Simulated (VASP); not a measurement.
# BiH in VASP: single point with PBE

Aim: the single point of BiH with PBE.

All numbers are computed with VASP 6.6.1; they aren't measurements. Logs are shortened: lines on timing, memory, paths and dates and some standing lists are left out, and cuts for length are marked.

## Step 1: The cell of the first run

The cell holds a sheet with vacuum, 2 atoms: a = 3.323 Å, b = 3.323 Å, c = 23.800 Å, α = 90.00°, β = 90.00°, γ = 90.01°.

## Step 2: Single point, PBE

INCAR

```
ALGO = Normal ; DIPOL = 0.5 0.5 0.294
EDIFF = 1E-6 ; ENCUT = 400
GGA = PE ; GGA_COMPAT = False
IDIPOL = 3 ; ISIF = 2
ISMEAR = 1 ; LASPH = True
LCHARG = False ; LDIPOL = True
LREAL = False ; LWAVE = False
NBANDS = 15 ; NELM = 120
NELMDL = -8 ; PREC = Accurate
SIGMA = 0.1
```

KPOINTS

```
k-points
0
Gamma
  16 16 1
```

POSCAR

```
BiH
1.0
    3.2930630955      0.4483712365      0.0000000000
   -0.4490238853      3.2929741674      0.0000000000
    0.0000000000      0.0000000000     23.8000000000
Bi H
1 1
Direct
    0.0000000000      0.0000000000      0.2941176471
    0.5000000000      0.5000000000      0.2941176471
```

Potentials or basis: VASP PAW PBE potentials, release 64 (Bi_d, H).

On the command line:

```console
$ cat potpaw_PBE.64/Bi_d/POTCAR potpaw_PBE.64/H/POTCAR > POTCAR
$ mpirun -np 1 vasp_std > vasp.out
```

OUTCAR:

```text
EDIFF = 1E-6
   ENCUT = 400
   GGA = PE
   ISIF = 2
   ISMEAR = 1
   LASPH = True
   LREAL = False
   NELM = 120
   NELMDL = -8
   PREC = Accurate

 ion  position               nearest neighbor table
   1  0.000  0.000  0.294-   2 2.35   2 2.35   2 2.35   2 2.35
   2  0.500  0.500  0.294-   1 2.35   1 2.35   1 2.35   1 2.35

  LATTYP: Found a base centered orthorhombic cell.
 ALAT       =     4.6995983297
 B/A-ratio  =     1.0001982113
 C/A-ratio  =     5.0642625881

  Lattice vectors:

 A1 = (   3.2930630955,   0.4483712365,   0.0000000000)
 A2 = (  -0.4490238853,   3.2929741674,   0.0000000000)
 A3 = (   0.0000000000,   0.0000000000,  23.8000000000)

Analysis of symmetry for initial positions (statically):
=====================================================================
 Subroutine PRICEL returns:
 Original cell was already a primitive cell.

 Routine SETGRP: Setting up the symmetry group for a
 base centered orthorhombic supercell.

 Subroutine GETGRP returns: Found  8 space group operations
 (whereof  4 operations were pure point group operations)
 out of a pool of  8 trial point group operations.

The static configuration has the point symmetry C_2v.
 The point group associated with its full space group is D_2h.

Analysis of symmetry for dynamics (positions and initial velocities):
=====================================================================
 Subroutine PRICEL returns:
 Original cell was already a primitive cell.

 Routine SETGRP: Setting up the symmetry group for a
 base centered orthorhombic supercell.

 Subroutine GETGRP returns: Found  8 space group operations
 (whereof  4 operations were pure point group operations)
 out of a pool of  8 trial point group operations.

The dynamic configuration has the point symmetry C_2v.
 The point group associated with its full space group is D_2h.

 Subroutine INISYM returns: Found  8 space group operations
 (whereof  4 operations are pure point group operations),
 and found     1 'primitive' translations

----------------------------------------------------------------------------------------

                                     Primitive cell

  volume of cell :     262.8782

  direct lattice vectors                    reciprocal lattice vectors
     3.293063095  0.448371236  0.000000000     0.298133490  0.040652933  0.000000000
    -0.449023885  3.292974167  0.000000000    -0.040593845  0.298141541  0.000000000
     0.000000000  0.000000000 23.800000000     0.000000000  0.000000000  0.042016807

  length of vectors
     3.323447204  3.323447204 23.800000000     0.300892404  0.300892404  0.042016807

  position of ions in fractional coordinates (direct lattice)
     0.000000000  0.000000000  0.294117647
     0.500000000  0.500000000  0.294117647

  ion indices of the primitive-cell ions
   primitive index   ion index
                 1           1
                 2           2

----------------------------------------------------------------------------------------

 KPOINTS: k-points

Automatic generation of k-mesh.
 Grid dimensions read from file:
 generate k-points for:   16   16    1

 Generating k-lattice:

  Cartesian coordinates                     Fractional coordinates (reciprocal lattice)
     0.018633343  0.002540808  0.000000000     0.062500000  0.000000000  0.000000000
    -0.002537115  0.018633846  0.000000000     0.000000000  0.062500000  0.000000000
     0.000000000  0.000000000  0.042016807     0.000000000  0.000000000  1.000000000

  Length of vectors
     0.018805775  0.018805775  0.042016807

  Shift w.r.t. Gamma in fractional coordinates (k-lattice)
     0.000000000  0.000000000  0.000000000

 Subroutine IBZKPT returns following result:
 ===========================================

 Found     73 irreducible k-points:

 Following reciprocal coordinates:
            Coordinates               Weight
  0.000000  0.000000  0.000000      1.000000
  0.062500  0.000000  0.000000      4.000000
  0.125000  0.000000  0.000000      4.000000
  0.187500  0.000000  0.000000      4.000000
  0.250000  0.000000  0.000000      4.000000
  0.312500 -0.000000  0.000000      4.000000
[... 16 lines left out ...]
 -0.125000  0.062500  0.000000      4.000000
 -0.062500  0.062500  0.000000      2.000000
 [... further k-points ...]
   k-points           NKPTS =     73   k-points in BZ     NKDIM =     73   number of bands    NBANDS=     15
   number of dos      NEDOS =    301   number of ions     NIONS =      2
   total plane-waves  NPLWV =  92160
   dimension x,y,z NGX =    24 NGY =   24 NGZ =  160
   dimension x,y,z NGXF=    48 NGYF=   48 NGZF=  320
   ions per type =               1   1
   NGX,Y,Z   is equivalent  to a cutoff of  12.01, 12.01, 11.18 a.u.
   NGXF,Y,Z  is equivalent  to a cutoff of  24.01, 24.01, 22.35 a.u.
 SYSTEM =  unknown system
   PREC   = accura    normal or accurate (medium, high low for compatibility)
   ISTART =      0    job   : 0-new  1-cont  2-samecut
   ICHARG =      2    charge: 1-file 2-atom 10-const
   ISPIN  =      1    spin polarized calculation?
   LNONCOLLINEAR =      F non collinear calculations
   LSORBIT =      F    spin-orbit coupling
   LASPH  =      T    aspherical Exc in radial PAW
   ENCUT  =  400.0 eV  29.40 Ry    5.42 a.u.   5.42  5.42 38.81*2*pi/ulx,y,z
   NELM   =    120;   NELMIN=  2; NELMDL= -8     # of ELM steps
   EDIFF  = 0.1E-05   stopping-criterion for ELM
   LREAL  =      F    real-space projection
   EDIFFG = 0.1E-04   stopping-criterion for IOM
   NSW    =      0    number of steps for IOM
   IBRION =     -1    ionic relax: 0-MD 1-quasi-New 2-CG
   NFREE  =      0    steps in history (QN), initial steepest desc. (CG)
   ISIF   =      2    stress and relaxation
   ISYM   =      2    0-nonsym 1-usesym 2-fastsym
   POTIM  = 0.5000    time-step for ionic-motion
   TEBEG  =    0.0;   TEEND  =   0.0 temperature during run
   PSTRESS=    0.0 pullay stress
   NELECT =      16.0000    total number of electrons
   NUPDOWN=      -1.0000    fix difference up-down
   EMIN   =  10.00;   EMAX   =-10.00  energy-range for DOS
   EFERMI =   0.00;   METHOD = LEGACY
   ISMEAR =     1;   SIGMA  =   0.10  broadening in eV -4-tet -1-fermi 0-gaus
   EFERMI_NEDOS =   21; number of points for ismear=-14 and -15
   IALGO  =     38    algorithm
   IMIX   =      4    mixing-type and parameters
     AMIX     =   0.40;   BMIX     =  1.00
     AMIX_MAG =   1.60;   BMIX_MAG =  1.00
  volume/ion in A,a.u.               =     131.44       886.99
  Fermi-wavevector in a.u.,A,eV,Ry     =   0.643967  1.216920  5.642240  0.414693
  Thomas-Fermi vector in A             =   1.711140
   LORBIT       =      0    0 simple, 1 ext, 2 COOP (PROOUT), +10 PAW based schemes
   GGA     = PE    functional components
   LHFCALC =     F    Hartree Fock is set to
   AEXX    =    0.0000 exact exchange contribution
   IVDW    =     0    specifies the selected vdW correction
   LEPSILON=     F    determine dielectric tensor
   LRPA    =     F    only Hartree local field effects (RPA)
 non-spin polarized calculation
 Methfessel and Paxton  Order N= 1 SIGMA  =   0.10
  energy-cutoff  :      400.00
  volume of cell :      262.88
 maximum number of plane-waves:      4829
 NGX is ok and might be reduce to    24

 dipolmoment           0.000000      0.000000      0.000000 electrons x Angstroem

 number of electron      15.9999991 magnetization

 dipolmoment           0.000000      0.000000     -0.000000 electrons x Angstroem

 Free energy of the ion-electron system (eV)
  ---------------------------------------------------
  ext. energy  EPLUGINS =         0.00000000
  ---------------------------------------------------
  free energy    TOTEN  =        -5.73573340 eV

  energy without entropy =       -5.73617133  energy(sigma->0) =       -5.73587938

 E-fermi :  -3.1206     XC(G=0):  -1.9558

 val. band max:       -3.1400837876   @ k =   0.4375   0.1250   0.0000
 cond. band min:      -3.0088180535   @ k =   0.5000   0.1250   0.0000
 fundamental gap:      0.1312657341
 Fermi energy:        -3.1205500030

 k-point     1 :       0.0000    0.0000    0.0000
  band No.  band energies     occupation
      1     -26.1693      2.00000
      2     -25.9310      2.00000
      3     -25.8917      2.00000
      4     -25.8326      2.00000
      5     -25.8325      2.00000
      6     -15.7351      2.00000
      7      -5.2402      2.00000
      8      -2.7327     -0.00000
      9       0.0888      0.00000
     10       0.0900      0.00000
     11       0.2583      0.00000
     12       1.3013      0.00000
     13       1.6140      0.00000
     14       2.3060      0.00000
     15       2.4965      0.00000

 k-point     2 :       0.0625    0.0000    0.0000
  band No.  band energies     occupation
      1     -26.1629      2.00000
      2     -25.9276      2.00000
      3     -25.8945      2.00000
      4     -25.8355      2.00000
      5     -25.8324      2.00000
      6     -15.6847      2.00000
      7      -5.1881      2.00000
      8      -3.1712      1.74720
      9       0.1258      0.00000
     10       0.1477      0.00000
     11       0.4514      0.00000
     12       1.3533      0.00000
     13       1.6681      0.00000
     14       2.3582      0.00000
     15       2.5517      0.00000
[... 365 lines left out ...]
      3     -25.9052      2.00000
      4     -25.8435      2.00000
      5     -25.8345      2.00000
      6     -15.4841      2.00000
      7      -4.9821      2.00000
      8      -4.2707      2.00000
      9      -0.6530      0.00000
     10       0.4384      0.00000
     11       1.5602      0.00000
     12       1.5880      0.00000
     13       1.8952      0.00000
     14       2.5659      0.00000
     15       2.7786      0.00000

 k-point    24 :      -0.0625    0.0625    0.0000
  band No.  band energies     occupation
      1     -26.1564      2.00000
      2     -25.9244      2.00000
      3     -25.8973      2.00000
      4     -25.8354      2.00000
      5     -25.8351      2.00000
      6     -15.6344      2.00000
      7      -5.1361      2.00000
      8      -3.4614      2.00002
      9      -0.4024      0.00000
     10       0.2848      0.00000
     11       1.0137      0.00000
     12       1.4053      0.00000
     13       1.7238      0.00000
     14       2.4103      0.00000
     15       2.6091      0.00000

 [... further k-points ...]

------------------------ aborting loop because EDIFF is reached ----------------------------------------

 vacuum level on the upper side and lower side of the slab       (xc-potential included)        -0.009        -0.009

  FORCE on cell =-STRESS in cart. coord.  units (eV):
  Direction    XX          YY          ZZ          XY          YZ          ZX
  --------------------------------------------------------------------------------------
  -------------------------------------------------------------------------------------
  Total       -0.0698017     -0.0682074     -0.0715849      0.0028710      0.0000000      0.0000000
  in kB       -0.4254243     -0.4157070     -0.4362920      0.0174980      0.0000000      0.0000000
  external PRESSURE =      -0.4258078 kB  Pullay stress =       0.0000000 kB

 VOLUME and BASIS-vectors are now :
 -----------------------------------------------------------------------------
  energy-cutoff  :      400.00
  volume of cell :      262.88
      direct lattice vectors                 reciprocal lattice vectors
     3.293063095  0.448371236  0.000000000     0.298133490  0.040652933  0.000000000
    -0.449023885  3.292974167  0.000000000    -0.040593845  0.298141541  0.000000000
     0.000000000  0.000000000 23.800000000     0.000000000  0.000000000  0.042016807

 POSITION                                       TOTAL-FORCE (eV/Angst)
 -----------------------------------------------------------------------------------
      0.00000      0.00000      7.00000        -0.000000      0.000000      0.000000
      1.42202      1.87067      7.00000         0.000000      0.000000     -0.000000
 -----------------------------------------------------------------------------------
    total drift:                               -0.000000     -0.000000     -0.000160

  FREE ENERGIE OF THE ION-ELECTRON SYSTEM (eV)
  ---------------------------------------------------
  free  energy   TOTEN  =        -5.7357334030 eV

  energy  without entropy=       -5.7361713342  energy(sigma->0) =       -5.73587938

 vacuum level on the upper side and lower side of the slab         1.542         1.542
```

It took 3.6 min on 1 thread of Intel Xeon (Emerald Rapids), shared host; peak memory 0.41 GiB.

Results:

* Free energy: -5.7357 eV
* Band gap on the k mesh: zero (bands 8 and 9 overlap by 3.14 eV)

Levels at points of the mesh, in eV from the Fermi level:
| k point | band 6 | band 7 | band 8 | band 9 | band 10 | band 11 |
| --- | --- | --- | --- | --- | --- | --- |
| (0.00, 0.00, 0.00) | -12.61 | -2.12 | 0.39 | 3.21 | 3.21 | 3.38 |
| (0.50, 0.00, 0.00) | -10.41 | -6.58 | -0.09 | 4.24 | 4.45 | 5.31 |
| (0.50, 0.50, 0.00) | -8.66 | -2.96 | -2.58 | -2.58 | 1.75 | 7.25 |

Caveat: spin-orbit coupling is left out, which moves the levels of the heavy elements.

The gap in the log of VASP goes by the Fermi energy; the results here count the filled bands.